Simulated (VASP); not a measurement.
# TiN (Fm-3m) in VASP: single point with r2SCAN+rVV10

Aim: the single point of TiN with r2SCAN+rVV10.

Everything below comes from runs of VASP 6.6.1. Logs are shortened: lines on timing, memory, paths and dates and some standing lists are left out, and cuts for length are marked.

### 1 The cell of the first run

Symmetry: Fm-3m, No. 225, cubic system. The conventional cell has a = 4.226 Å, b = 4.226 Å, c = 4.226 Å, α = 90.00°, β = 90.00°, γ = 90.00°. Within 2.8 Å of Ti (site symmetry m-3m) lie 6 N at 2.11 Å. N (site symmetry m-3m) has 6 Ti at 2.11 Å within 2.8 Å.

### 2 Single point, r2SCAN+rVV10

The input, POSCAR:

```
TiN
1.0
    0.0000000000      2.1127902614      2.1127902614
    2.1127902614      0.0000000000      2.1127902614
    2.1127902614      2.1127902614      0.0000000000
Ti N
1 1
Direct
    0.0000000000      0.0000000000      0.0000000000
    0.5000000000      0.5000000000      0.5000000000
```

The input, INCAR.step1:

```
SYSTEM = TiN
ALGO     = Normal         ! electronic algorithm
EDIFF    = 1E-5           ! SCF threshold, eV
ENCUT    = 660            ! plane-wave cutoff, eV
GGA      = PE             ! functional
GGA_COMPAT= .False.      
ISMEAR   = 0              ! smearing method
LASPH    = .True.         ! aspherical terms in the spheres
LCHARG   = .False.        ! write CHGCAR
LREAL    = .False.        ! projectors in reciprocal space
LWAVE    = .True.         ! write WAVECAR
NBANDS   = 16             ! bands
NELM     = 120            ! most SCF steps
PREC     = Accurate       ! precision mode
SIGMA    = 0.1            ! smearing width, eV
```

The input, INCAR.step2:

```
SYSTEM = TiN
ALGO     = Normal         ! electronic algorithm
BPARAM   = 11.95        
CPARAM   = 0.0093       
EDIFF    = 1E-6           ! SCF threshold, eV
ENCUT    = 660            ! plane-wave cutoff, eV
GGA_COMPAT= .False.      
ISIF     = 2              ! what is computed and relaxed
ISMEAR   = 0              ! smearing method
ISTART   = 1            
IVDW_NL  = 2            
LASPH    = .True.         ! aspherical terms in the spheres
LCHARG   = .True.         ! write CHGCAR
LELF     = .True.         ! ELF
LMIXTAU  = .True.       
LREAL    = .False.        ! projectors in reciprocal space
LUSE_VDW = .True.       
LVHAR    = .True.       
LWAVE    = .False.        ! write WAVECAR
METAGGA  = R2SCAN         ! meta-GGA
NBANDS   = 16             ! bands
NELM     = 120            ! most SCF steps
PREC     = Accurate       ! precision mode
SIGMA    = 0.1            ! smearing width, eV
```

The input, KPOINTS:

```
k-points
0
Gamma
  18 18 18
  0 0 0
```

Potentials or basis: VASP PAW PBE potentials, release 64 (Ti_sv, N).

Command:

```bash
cat potpaw_PBE.64/Ti_sv/POTCAR potpaw_PBE.64/N/POTCAR > POTCAR
cp INCAR.step1 INCAR
mpirun -np 1 vasp_std > vasp.out
cp INCAR.step2 INCAR
mpirun -np 1 vasp_std > vasp.out
```

OUTCAR:

```text
SYSTEM = TiN
   BPARAM = 11.95
   EDIFF = 1E-6
   ENCUT = 660
   ISIF = 2
   ISMEAR = 0
   ISTART = 1
   IVDW_NL = 2
   LASPH = .True.
   LREAL = .False.
   METAGGA = R2SCAN
   NELM = 120
   PREC = Accurate

 ion  position               nearest neighbor table
   1  0.000  0.000  0.000-   2 2.11   2 2.11   2 2.11   2 2.11   2 2.11   2 2.11
   2  0.500  0.500  0.500-   1 2.11   1 2.11   1 2.11   1 2.11   1 2.11   1 2.11

  LATTYP: Found a face centered cubic cell.
 ALAT       =     4.2255805228

  Lattice vectors:

 A1 = (   0.0000000000,   2.1127902614,   2.1127902614)
 A2 = (   2.1127902614,   0.0000000000,   2.1127902614)
 A3 = (   2.1127902614,   2.1127902614,   0.0000000000)

Analysis of symmetry for initial positions (statically):
=====================================================================
 Subroutine PRICEL returns:
 Original cell was already a primitive cell.

 Routine SETGRP: Setting up the symmetry group for a
 face centered cubic supercell.

 Subroutine GETGRP returns: Found 48 space group operations
 (whereof 48 operations were pure point group operations)
 out of a pool of 48 trial point group operations.

The static configuration has the point symmetry O_h .

Analysis of symmetry for dynamics (positions and initial velocities):
=====================================================================
 Subroutine PRICEL returns:
 Original cell was already a primitive cell.

 Routine SETGRP: Setting up the symmetry group for a
 face centered cubic supercell.

 Subroutine GETGRP returns: Found 48 space group operations
 (whereof 48 operations were pure point group operations)
 out of a pool of 48 trial point group operations.

The dynamic configuration has the point symmetry O_h .

 Subroutine INISYM returns: Found 48 space group operations
 (whereof 48 operations are pure point group operations),
 and found     1 'primitive' translations

----------------------------------------------------------------------------------------

                                     Primitive cell

  volume of cell :      18.8625

  direct lattice vectors                    reciprocal lattice vectors
     0.000000000  2.112790261  2.112790261    -0.236653874  0.236653874  0.236653874
     2.112790261  0.000000000  2.112790261     0.236653874 -0.236653874  0.236653874
     2.112790261  2.112790261  0.000000000     0.236653874  0.236653874 -0.236653874

  length of vectors
     2.987936642  2.987936642  2.987936642     0.409896533  0.409896533  0.409896533

  position of ions in fractional coordinates (direct lattice)
     0.000000000  0.000000000  0.000000000
     0.500000000  0.500000000  0.500000000

  ion indices of the primitive-cell ions
   primitive index   ion index
                 1           1
                 2           2

----------------------------------------------------------------------------------------

 KPOINTS: k-points

Automatic generation of k-mesh.
 Grid dimensions read from file:
 generate k-points for:   18   18   18

 Generating k-lattice:

  Cartesian coordinates                     Fractional coordinates (reciprocal lattice)
    -0.013147437  0.013147437  0.013147437     0.055555556  0.000000000  0.000000000
     0.013147437 -0.013147437  0.013147437     0.000000000  0.055555556  0.000000000
     0.013147437  0.013147437 -0.013147437     0.000000000  0.000000000  0.055555556

  Length of vectors
     0.022772030  0.022772030  0.022772030

  Shift w.r.t. Gamma in fractional coordinates (k-lattice)
     0.000000000  0.000000000  0.000000000

 Subroutine IBZKPT returns following result:
 ===========================================

 Found    195 irreducible k-points:

 Following reciprocal coordinates:
            Coordinates               Weight
  0.000000  0.000000  0.000000      1.000000
  0.055556  0.000000  0.000000      8.000000
  0.111111  0.000000  0.000000      8.000000
  0.166667  0.000000  0.000000      8.000000
  0.222222  0.000000  0.000000      8.000000
  0.277778  0.000000  0.000000      8.000000
[... 16 lines left out ...]
 -0.277778  0.055556  0.000000     24.000000
 -0.222222  0.055556  0.000000     24.000000
 [... further k-points ...]
   k-points           NKPTS =    195   k-points in BZ     NKDIM =    195   number of bands    NBANDS=     16
   number of dos      NEDOS =    301   number of ions     NIONS =      2
   total plane-waves  NPLWV =  21952
   dimension x,y,z NGX =    28 NGY =   28 NGZ =   28
   dimension x,y,z NGXF=    56 NGYF=   56 NGZF=   56
   ions per type =               1   1
   NGX,Y,Z   is equivalent  to a cutoff of  15.58, 15.58, 15.58 a.u.
   NGXF,Y,Z  is equivalent  to a cutoff of  31.16, 31.16, 31.16 a.u.
 SYSTEM =  TiN
   PREC   = accura    normal or accurate (medium, high low for compatibility)
   ISTART =      1    job   : 0-new  1-cont  2-samecut
   ICHARG =      0    charge: 1-file 2-atom 10-const
   ISPIN  =      1    spin polarized calculation?
   LNONCOLLINEAR =      F non collinear calculations
   LSORBIT =      F    spin-orbit coupling
   LASPH  =      T    aspherical Exc in radial PAW
   ENCUT  =  660.0 eV  48.51 Ry    6.96 a.u.   6.26  6.26  6.26*2*pi/ulx,y,z
   NELM   =    120;   NELMIN=  2; NELMDL=  0     # of ELM steps
   EDIFF  = 0.1E-05   stopping-criterion for ELM
   LREAL  =      F    real-space projection
   EDIFFG = 0.1E-04   stopping-criterion for IOM
   NSW    =      0    number of steps for IOM
   IBRION =     -1    ionic relax: 0-MD 1-quasi-New 2-CG
   NFREE  =      0    steps in history (QN), initial steepest desc. (CG)
   ISIF   =      2    stress and relaxation
   ISYM   =      2    0-nonsym 1-usesym 2-fastsym
   POTIM  = 0.5000    time-step for ionic-motion
   TEBEG  =    0.0;   TEEND  =   0.0 temperature during run
   PSTRESS=    0.0 pullay stress
   NELECT =      17.0000    total number of electrons
   NUPDOWN=      -1.0000    fix difference up-down
   EMIN   =  10.00;   EMAX   =-10.00  energy-range for DOS
   EFERMI =   0.00;   METHOD = LEGACY
   ISMEAR =     0;   SIGMA  =   0.10  broadening in eV -4-tet -1-fermi 0-gaus
   EFERMI_NEDOS =   21; number of points for ismear=-14 and -15
   IALGO  =     38    algorithm
   IMIX   =      4    mixing-type and parameters
     AMIX     =   0.40;   BMIX     =  1.00
     AMIX_MAG =   1.60;   BMIX_MAG =  1.00
  volume/ion in A,a.u.               =       9.43        63.65
  Fermi-wavevector in a.u.,A,eV,Ry     =   1.581338  2.988296 34.023142  2.500630
  Thomas-Fermi vector in A             =   2.681429
   LORBIT       =      0    0 simple, 1 ext, 2 COOP (PROOUT), +10 PAW based schemes
   METAGGA = R2SCAN    functional components
   LHFCALC =     F    Hartree Fock is set to
   AEXX    =    0.0000 exact exchange contribution
   IVDW_NL    =     2    kernel type
   BPARAM     =11.9500
   IVDW    =     0    specifies the selected vdW correction
   LEPSILON=     F    determine dielectric tensor
   LRPA    =     F    only Hartree local field effects (RPA)
 non-spin polarized calculation
 Gauss-broadening in eV      SIGMA  =   0.10
  energy-cutoff  :      660.00
  volume of cell :       18.86
 maximum number of plane-waves:       745
 NGX is ok and might be reduce to    28

 number of electron      16.9999999 magnetization

 Free energy of the ion-electron system (eV)
  ---------------------------------------------------
  ext. energy  EPLUGINS =         0.00000000
  ---------------------------------------------------
  free energy    TOTEN  =       -25.69202595 eV

  energy without entropy =      -25.68793488  energy(sigma->0) =      -25.68998041

 E-fermi :  11.8035     XC(G=0): -13.9787

 val. band max:       11.7948774239   @ k =   0.1111   0.0556   0.0000
 cond. band min:      11.8140639734   @ k =   0.4444   0.2222   0.1111
 fundamental gap:      0.0191865495
 Fermi energy:        11.8034874833

 k-point     1 :       0.0000    0.0000    0.0000
  band No.  band energies     occupation
      1     -48.5302      2.00000
      2     -23.4619      2.00000
      3     -23.4619      2.00000
      4     -23.4619      2.00000
      5      -6.5341      2.00000
      6       9.4027      2.00000
[... 8 lines left out ...]
     15      25.6676      0.00000
     16      32.2350      0.00000

 k-point     2 :       0.0556    0.0000    0.0000
  band No.  band energies     occupation
      1     -48.5271      2.00000
      2     -23.4839      2.00000
      3     -23.4636      2.00000
      4     -23.4636      2.00000
      5      -6.4721      2.00000
      6       9.0468      2.00000
[... 8 lines left out ...]
     15      25.7092      0.00000
     16      32.1562      0.00000

 k-point     3 :       0.1111    0.0000    0.0000
  band No.  band energies     occupation
      1     -48.5182      2.00000
      2     -23.5468      2.00000
      3     -23.4685      2.00000
      4     -23.4685      2.00000
      5      -6.2909      2.00000
      6       8.2515      2.00000
[... 8 lines left out ...]
     15      25.7601      0.00000
     16      31.8844      0.00000

 k-point     4 :       0.1667    0.0000    0.0000
  band No.  band energies     occupation
      1     -48.5044      2.00000
      2     -23.6418      2.00000
      3     -23.4760      2.00000
      4     -23.4760      2.00000
      5      -6.0050      2.00000
      6       7.2936      2.00000
[... 8 lines left out ...]
     15      25.6723      0.00000
     16      31.3455      0.00000
[... 324 lines left out ...]
 k-point    22 :      -0.3333    0.0556    0.0000
  band No.  band energies     occupation
      1     -48.4458      2.00000
      2     -24.0147      2.00000
      3     -23.5294      2.00000
      4     -23.5005      2.00000
      5      -4.6575      2.00000
      6       4.2645      2.00000
[... 8 lines left out ...]
     15      25.5703      0.00000
     16      27.9538      0.00000

 k-point    23 :      -0.2778    0.0556    0.0000
  band No.  band energies     occupation
      1     -48.4618      2.00000
      2     -23.9129      2.00000
      3     -23.5218      2.00000
      4     -23.4898      2.00000
      5      -5.0598      2.00000
      6       5.0201      2.00000
[... 8 lines left out ...]
     15      25.3056      0.00000
     16      28.7390      0.00000

 k-point    24 :      -0.2222    0.0556    0.0000
  band No.  band energies     occupation
      1     -48.4795      2.00000
      2     -23.7980      2.00000
      3     -23.5117      2.00000
      4     -23.4795      2.00000
      5      -5.4721      2.00000
      6       5.8872      2.00000
[... 8 lines left out ...]
     15      25.3683      0.00000
     16      29.5798      0.00000

 [... further k-points ...]
[... 5 lines left out ...]
  --------------------------------------------------------------------------------------
  -------------------------------------------------------------------------------------
  Total        0.1776130      0.1776130      0.1776130      0.0000000      0.0000000     -0.0000000
  in kB       15.0864221     15.0864221     15.0864221      0.0000000      0.0000000     -0.0000000
  external PRESSURE =      15.0864221 kB  Pullay stress =       0.0000000 kB

 VOLUME and BASIS-vectors are now :
 -----------------------------------------------------------------------------
  energy-cutoff  :      660.00
  volume of cell :       18.86
      direct lattice vectors                 reciprocal lattice vectors
     0.000000000  2.112790261  2.112790261    -0.236653874  0.236653874  0.236653874
     2.112790261  0.000000000  2.112790261     0.236653874 -0.236653874  0.236653874
     2.112790261  2.112790261  0.000000000     0.236653874  0.236653874 -0.236653874

 POSITION                                       TOTAL-FORCE (eV/Angst)
 -----------------------------------------------------------------------------------
      0.00000      0.00000      0.00000        -0.000000      0.000000     -0.000000
      2.11279      2.11279      2.11279         0.000000     -0.000000      0.000000
 -----------------------------------------------------------------------------------
    total drift:                                0.000000      0.000000      0.000000

  FREE ENERGIE OF THE ION-ELECTRON SYSTEM (eV)
  ---------------------------------------------------
  free  energy   TOTEN  =       -25.6920259507 eV

  energy  without entropy=      -25.6879348756  energy(sigma->0) =      -25.68998041
```

It took 5.9 min on 1 thread of Intel Xeon 8481C, shared host; peak memory 0.32 GiB.

What came out:

- Free energy: -25.6920 eV
- Pressure: 1.5 GPa
- Band gap on the k mesh: zero (an odd number of electrons rules out a gap without spin polarisation)

Levels at points of the mesh, in eV from the Fermi level:
```
           k point  band 7  band 8  band 9  band 10  band 11  band 12
(0.00, 0.00, 0.00)   -2.40   -2.40   -0.63    -0.63    -0.63     0.60
(0.50, 0.00, 0.00)   -5.98   -5.98    1.77     1.77     2.48     6.03
(0.50, 0.50, 0.00)   -3.64   -3.64   -3.16     1.70     2.49     2.49
```

Caveat: the PAW data sets were made with another functional, which shifts forces and pressure a little; an odd number of electrons without spin polarisation forces a metal; a magnetic or distorted state may lie lower.
